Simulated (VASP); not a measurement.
# Ru (Cmcm) in VASP: single point with PBEsol

Aim: the single point of Ru with PBEsol.

All numbers are computed with VASP 6.6.1; they aren't measurements. Logs are shortened: lines on timing, memory, paths and dates and some standing lists are left out, and cuts for length are marked.

## Step 1: The cell of the first run

It takes space group Cmcm (No. 63, orthorhombic). Conventional cell: a = 2.706 Å, b = 4.687 Å, c = 4.282 Å, α = 90.00°, β = 90.00°, γ = 90.00°. Within 3.3 Å of Ru (site symmetry m2m) lie 12 Ru at 2.54 to 2.72 Å.

## Step 2: Single point, PBEsol (atom 1 (Ru) moved by (+0.200, +0.000) A along y and z)

The input, INCAR:

```
PREC = Accurate ; ENCUT = 520
EDIFF = 1E-7 ; ISMEAR = 0
SIGMA = 0.15 ; LREAL = False
LASPH = True ; NELM = 100
ALGO = Fast ; ISIF = 2
LWAVE = False ; LCHARG = False
GGA = PS ; NBANDS = 21
```

The input, KPOINTS:

```
regular mesh
0
Gamma
  24 24 12
```

The input, POSCAR:

```
Ru
1.0
    2.7057993342      0.0000000000      0.0000000000
   -1.3528996671      2.3432909610      0.0000000000
    0.0000000000      0.0000000000      4.2819000000
Ru
2
Direct
    0.3760083582      0.7520167164      0.2500000000
    0.6666666667      0.3333333333      0.7500000000
```

Potentials or basis: VASP PAW PBE potentials, release 64 (Ru_pv).

Launch:

```sh
> cat potpaw_PBE.64/Ru_pv/POTCAR > POTCAR
> mpirun -np 1 vasp_std > vasp.out
```

OUTCAR:

```text
PREC = Accurate
   ENCUT = 520
   EDIFF = 1E-7
   ISMEAR = 0
   LREAL = False
   LASPH = True
   NELM = 100
   ISIF = 2
   GGA = PS

 ion  position               nearest neighbor table
   1  0.376  0.752  0.250-   2 2.54   2 2.54   2 2.72   2 2.72   2 2.72   2 2.72
   2  0.667  0.333  0.750-   1 2.54   1 2.54   1 2.72   1 2.72   1 2.72   1 2.72

  LATTYP: Found a hexagonal cell.
 ALAT       =     2.7057993342
 C/A-ratio  =     1.5824898565

  Lattice vectors:

 A1 = (   2.7057993342,   0.0000000000,   0.0000000000)
 A2 = (  -1.3528996671,   2.3432909610,   0.0000000000)
 A3 = (   0.0000000000,   0.0000000000,   4.2819000000)

Analysis of symmetry for initial positions (statically):
=====================================================================
 Subroutine PRICEL returns:
 Original cell was already a primitive cell.

 Routine SETGRP: Setting up the symmetry group for a
 hexagonal supercell.

 Subroutine GETGRP returns: Found  8 space group operations
 (whereof  2 operations were pure point group operations)
 out of a pool of 24 trial point group operations.

The static configuration has the point symmetry C_1h.
 The point group associated with its full space group is D_2h.

Analysis of symmetry for dynamics (positions and initial velocities):
=====================================================================
 Subroutine PRICEL returns:
 Original cell was already a primitive cell.

 Routine SETGRP: Setting up the symmetry group for a
 hexagonal supercell.

 Subroutine GETGRP returns: Found  8 space group operations
 (whereof  2 operations were pure point group operations)
 out of a pool of 24 trial point group operations.

The dynamic configuration has the point symmetry C_1h.
 The point group associated with its full space group is D_2h.

 Subroutine INISYM returns: Found  8 space group operations
 (whereof  2 operations are pure point group operations),
 and found     1 'primitive' translations

----------------------------------------------------------------------------------------

                                     Primitive cell

  volume of cell :      27.1493

  direct lattice vectors                    reciprocal lattice vectors
     2.705799334  0.000000000  0.000000000     0.369576556  0.213375124  0.000000000
    -1.352899667  2.343290961  0.000000000     0.000000000  0.426750249  0.000000000
     0.000000000  0.000000000  4.281900000     0.000000000  0.000000000  0.233541185

  length of vectors
     2.705799334  2.705799334  4.281900000     0.426750249  0.426750249  0.233541185

  position of ions in fractional coordinates (direct lattice)
     0.376008358  0.752016716  0.250000000
     0.666666667  0.333333333  0.750000000

  ion indices of the primitive-cell ions
   primitive index   ion index
                 1           1
                 2           2

----------------------------------------------------------------------------------------

 KPOINTS: regular mesh

Automatic generation of k-mesh.
 Grid dimensions read from file:
 generate k-points for:   24   24   12

 Generating k-lattice:

  Cartesian coordinates                     Fractional coordinates (reciprocal lattice)
     0.015399023  0.008890630  0.000000000     0.041666667  0.000000000  0.000000000
     0.000000000  0.017781260  0.000000000     0.000000000  0.041666667  0.000000000
     0.000000000  0.000000000  0.019461765     0.000000000  0.000000000  0.083333333

  Length of vectors
     0.017781260  0.017781260  0.019461765

  Shift w.r.t. Gamma in fractional coordinates (k-lattice)
     0.000000000  0.000000000  0.000000000

 Subroutine IBZKPT returns following result:
 ===========================================

 Found   1099 irreducible k-points:

 Following reciprocal coordinates:
            Coordinates               Weight
  0.000000  0.000000  0.000000      1.000000
  0.041667  0.000000  0.000000      4.000000
  0.000000  0.041667  0.000000      2.000000
  0.083333  0.000000  0.000000      4.000000
  0.000000  0.083333  0.000000      2.000000
  0.125000  0.000000  0.000000      4.000000
[... 16 lines left out ...]
  0.000000  0.458333  0.000000      2.000000
  0.500000  0.000000  0.000000      2.000000
 [... further k-points ...]
   k-points           NKPTS =   1099   k-points in BZ     NKDIM =   1099   number of bands    NBANDS=     21
   number of dos      NEDOS =    301   number of ions     NIONS =      2
   total plane-waves  NPLWV =  12800
   dimension x,y,z NGX =    20 NGY =   20 NGZ =   32
   dimension x,y,z NGXF=    40 NGYF=   40 NGZF=   64
   ions per type =               2
   NGX,Y,Z   is equivalent  to a cutoff of  12.29, 12.29, 12.42 a.u.
   NGXF,Y,Z  is equivalent  to a cutoff of  24.58, 24.58, 24.85 a.u.
 SYSTEM =  unknown system
   PREC   = accura    normal or accurate (medium, high low for compatibility)
   ISTART =      0    job   : 0-new  1-cont  2-samecut
   ICHARG =      2    charge: 1-file 2-atom 10-const
   ISPIN  =      1    spin polarized calculation?
   LNONCOLLINEAR =      F non collinear calculations
   LSORBIT =      F    spin-orbit coupling
   LASPH  =      T    aspherical Exc in radial PAW
   ENCUT  =  520.0 eV  38.22 Ry    6.18 a.u.   5.03  5.03  7.96*2*pi/ulx,y,z
   NELM   =    100;   NELMIN=  2; NELMDL= -5     # of ELM steps
   EDIFF  = 0.1E-06   stopping-criterion for ELM
   LREAL  =      F    real-space projection
   EDIFFG = 0.1E-05   stopping-criterion for IOM
   NSW    =      0    number of steps for IOM
   IBRION =     -1    ionic relax: 0-MD 1-quasi-New 2-CG
   NFREE  =      0    steps in history (QN), initial steepest desc. (CG)
   ISIF   =      2    stress and relaxation
   ISYM   =      2    0-nonsym 1-usesym 2-fastsym
   POTIM  = 0.5000    time-step for ionic-motion
   TEBEG  =    0.0;   TEEND  =   0.0 temperature during run
   PSTRESS=    0.0 pullay stress
   NELECT =      28.0000    total number of electrons
   NUPDOWN=      -1.0000    fix difference up-down
   EMIN   =  10.00;   EMAX   =-10.00  energy-range for DOS
   EFERMI =   0.00;   METHOD = LEGACY
   ISMEAR =     0;   SIGMA  =   0.15  broadening in eV -4-tet -1-fermi 0-gaus
   EFERMI_NEDOS =   21; number of points for ismear=-14 and -15
   IALGO  =     68    algorithm
   IMIX   =      4    mixing-type and parameters
     AMIX     =   0.40;   BMIX     =  1.00
     AMIX_MAG =   1.60;   BMIX_MAG =  1.00
  volume/ion in A,a.u.               =      13.57        91.61
  Fermi-wavevector in a.u.,A,eV,Ry     =   1.654022  3.125649 37.222686  2.735790
  Thomas-Fermi vector in A             =   2.742361
   LORBIT       =      0    0 simple, 1 ext, 2 COOP (PROOUT), +10 PAW based schemes
   GGA     = PS    functional components
   LHFCALC =     F    Hartree Fock is set to
   AEXX    =    0.0000 exact exchange contribution
   IVDW    =     0    specifies the selected vdW correction
   LEPSILON=     F    determine dielectric tensor
   LRPA    =     F    only Hartree local field effects (RPA)
 non-spin polarized calculation
 RMM-DIIS sequential band-by-band and
 Gauss-broadening in eV      SIGMA  =   0.15
  energy-cutoff  :      520.00
  volume of cell :       27.15
 maximum number of plane-waves:       756
   NGX =  9   NGY =  9   NGZ = 15

 number of electron      28.0000000 magnetization

 Free energy of the ion-electron system (eV)
  ---------------------------------------------------
  ext. energy  EPLUGINS =         0.00000000
  ---------------------------------------------------
  free energy    TOTEN  =       -20.20503184 eV

  energy without entropy =      -20.18508227  energy(sigma->0) =      -20.19505705

 E-fermi :  12.7387     XC(G=0): -14.2772

 val. band max:       12.7381051256   @ k =  -0.2917   0.1667   0.0000
 cond. band min:      12.7401312221   @ k =   0.3750   0.1250   0.3333
 fundamental gap:      0.0020260965
 Fermi energy:        12.7387122989

 k-point     1 :       0.0000    0.0000    0.0000
  band No.  band energies     occupation
      1     -30.9276      2.00000
      2     -30.0099      2.00000
      3     -29.8737      2.00000
      4     -29.7942      2.00000
      5     -29.7680      2.00000
      6     -29.7197      2.00000
[... 13 lines left out ...]
     20      23.0053      0.00000
     21      23.1305      0.00000

 k-point     2 :       0.0417    0.0000    0.0000
  band No.  band energies     occupation
      1     -30.9222      2.00000
      2     -30.0158      2.00000
      3     -29.8855      2.00000
      4     -29.8049      2.00000
      5     -29.7720      2.00000
      6     -29.7218      2.00000
[... 13 lines left out ...]
     20      23.0053      0.00000
     21      23.1247      0.00000

 k-point     3 :       0.0000    0.0417    0.0000
  band No.  band energies     occupation
      1     -30.9209      2.00000
      2     -30.0222      2.00000
      3     -29.8800      2.00000
      4     -29.7941      2.00000
      5     -29.7820      2.00000
      6     -29.7232      2.00000
[... 13 lines left out ...]
     20      23.0053      0.00000
     21      23.1237      0.00000

 k-point     4 :       0.0833    0.0000    0.0000
  band No.  band energies     occupation
      1     -30.9061      2.00000
      2     -30.0346      2.00000
      3     -29.9185      2.00000
      4     -29.8390      2.00000
      5     -29.7806      2.00000
      6     -29.7283      2.00000
[... 13 lines left out ...]
     20      23.0053      0.00000
     21      23.1079      0.00000

 k-point     5 :       0.0000    0.0833    0.0000
  band No.  band energies     occupation
      1     -30.9012      2.00000
      2     -30.0581      2.00000
      3     -29.8973      2.00000
      4     -29.8231      2.00000
      5     -29.7947      2.00000
      6     -29.7338      2.00000
[... 13 lines left out ...]
     20      23.0053      0.00000
     21      23.1052      0.00000

 k-point     6 :       0.1250    0.0000    0.0000
  band No.  band energies     occupation
      1     -30.8801      2.00000
      2     -30.0704      2.00000
      3     -29.9662      2.00000
      4     -29.8938      2.00000
      5     -29.7920      2.00000
      6     -29.7390      2.00000
[... 13 lines left out ...]
     20      23.0052      0.00000
     21      23.0838      0.00000

 k-point     7 :       0.0000    0.1250    0.0000
  band No.  band energies     occupation
      1     -30.8688      2.00000
      2     -30.1151      2.00000
      3     -29.9224      2.00000
      4     -29.8881      2.00000
      5     -29.7980      2.00000
      6     -29.7516      2.00000
[... 13 lines left out ...]
     20      23.0052      0.00000
     21      23.0810      0.00000
[... 291 lines left out ...]
      1     -30.6415      2.00000
      2     -30.5710      2.00000
      3     -30.4464      2.00000
      4     -30.1718      2.00000
      5     -29.9010      2.00000
      6     -29.8955      2.00000
[... 13 lines left out ...]
     20      23.3202      0.00000
     21      26.3396      0.00000

 k-point    21 :       0.0000    0.4167    0.0000
  band No.  band energies     occupation
      1     -30.6645      2.00000
      2     -30.5047      2.00000
      3     -30.3978      2.00000
      4     -30.1249      2.00000
      5     -30.0770      2.00000
      6     -29.8738      2.00000
[... 13 lines left out ...]
     20      24.6055      0.00000
     21      26.2428      0.00000

 k-point    22 :       0.4583   -0.0000    0.0000
  band No.  band energies     occupation
      1     -30.6798      2.00000
      2     -30.5455      2.00000
      3     -30.4789      2.00000
      4     -30.1828      2.00000
      5     -29.9111      2.00000
      6     -29.9080      2.00000
[... 13 lines left out ...]
     20      23.7863      0.00000
     21      26.1311      0.00000

 k-point    23 :       0.0000    0.4583    0.0000
  band No.  band energies     occupation
      1     -30.6986      2.00000
      2     -30.5423      2.00000
      3     -30.3185      2.00000
      4     -30.1469      2.00000
      5     -30.1365      2.00000
      6     -29.8796      2.00000
[... 13 lines left out ...]
     20      25.4062      0.00000
     21      25.7809      0.00000

 k-point    24 :       0.5000    0.0000    0.0000
  band No.  band energies     occupation
      1     -30.6928      2.00000
      2     -30.5365      2.00000
      3     -30.4900      2.00000
      4     -30.1865      2.00000
      5     -29.9168      2.00000
      6     -29.9104      2.00000
[... 13 lines left out ...]
     20      23.9539      0.00000
     21      25.9787      0.00000

 [... further k-points ...]

------------------------ aborting loop because EDIFF is reached ----------------------------------------

  FORCE on cell =-STRESS in cart. coord.  units (eV):
  Direction    XX          YY          ZZ          XY          YZ          ZX
  --------------------------------------------------------------------------------------
  -------------------------------------------------------------------------------------
  Total       -1.3509581     -0.3431806     -0.4891500      0.0000000      0.0000000      0.0000000
  in kB      -79.7249285    -20.2523304    -28.8665099      0.0000000      0.0000000      0.0000000
  external PRESSURE =     -42.9479229 kB  Pullay stress =       0.0000000 kB

 VOLUME and BASIS-vectors are now :
 -----------------------------------------------------------------------------
  energy-cutoff  :      520.00
  volume of cell :       27.15
      direct lattice vectors                 reciprocal lattice vectors
     2.705799334  0.000000000  0.000000000     0.369576556  0.213375124  0.000000000
    -1.352899667  2.343290961  0.000000000     0.000000000  0.426750249  0.000000000
     0.000000000  0.000000000  4.281900000     0.000000000  0.000000000  0.233541185

 POSITION                                       TOTAL-FORCE (eV/Angst)
 -----------------------------------------------------------------------------------
     -0.00000      1.76219      1.07048         0.000000     -1.295780      0.000000
      1.35290      0.78110      3.21143         0.000000      1.295780     -0.000000
 -----------------------------------------------------------------------------------
    total drift:                               -0.000000      0.000003     -0.000000

  FREE ENERGIE OF THE ION-ELECTRON SYSTEM (eV)
  ---------------------------------------------------
  free  energy   TOTEN  =       -20.2050318363 eV

  energy  without entropy=      -20.1850822714  energy(sigma->0) =      -20.19505705
```

Wall time 3.9 min (1 thread of AMD EPYC 9R45 (Zen 5), shared host); peak memory 0.51 GiB.

Results:

| Quantity | Value |
| --- | --- |
| Free energy | -20.2050 eV |
| Pressure | -4.3 GPa |
| Largest force | 1.296 eV/Å |
| Band gap on the k mesh | zero (bands 14 and 15 overlap by 3.01 eV) |

Forces in eV/Å, atoms in the order of the input:
```
Ru   0.000 -1.296  0.000
Ru   0.000  1.296  0.000
```

Stress tensor (GPa, compression positive):
```
-7.97  0.00  0.00
 0.00 -2.03  0.00
 0.00  0.00 -2.89
```

Caveat: the cell differs from its parent crystal (atom 1 (Ru) moved by (+0.200, +0.000) A along y and z); the stress differs along the axes, from -8 to -2 GPa; the PAW data sets were made with another functional, which shifts forces and pressure a little.
